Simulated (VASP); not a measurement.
Here is a VASP 6.6.1 calculation.

File INCAR:

```
SYSTEM = ErRu
PREC = Accurate
ENCUT = 600
EDIFF = 1E-6
ISMEAR = 0
SIGMA = 0.1
LREAL = .False.
LASPH = .True.
NELM = 200
ALGO = Normal
ISIF = 2
LWAVE = .False.
LCHARG = .False.
GGA = PE
NBANDS = 25
GGA_COMPAT = .False.
LMAXMIX = 6
```

Contents of KPOINTS:

```
Automatic mesh
0
Gamma
  6 6 6
  0 0 0
```

POSCAR

```
ErRu
1.0
    0.0000000000      2.7683628677      2.7683628677
    2.7683628677      0.0000000000      2.7683628677
    2.7683628677      2.7683628677      0.0000000000
Er Ru
1 1
Direct
    0.0000000000      0.0000000000      0.0000000000
    0.5000000000      0.5000000000      0.5000000000
```

Potentials or basis: VASP PAW PBE potentials, release 64 (Er, Ru_pv).

Command:

```bash
$ cat potpaw_PBE.64/Er/POTCAR potpaw_PBE.64/Ru_pv/POTCAR > POTCAR
$ mpirun -np 1 vasp_std > vasp.out
```

Task: Estimate the band gap on the k mesh.

Result: Zero (bands 18 and 19 overlap by 0.27 eV).

Task: Predict the pressure.

Result: -0.7 GPa.

Caveat: spin-orbit coupling is left out, which moves the levels of the heavy elements; semilocal functionals describe open f shells poorly, which spoils levels, moments and volumes. Spin polarisation is off, so any magnetic state and its effect on volume and gap are missing.

Run time: the PBE single point behind this (2 atoms in its input) needed 40 s of wall time on one MPI rank of Intel Xeon (Emerald Rapids). The host was shared with other jobs.
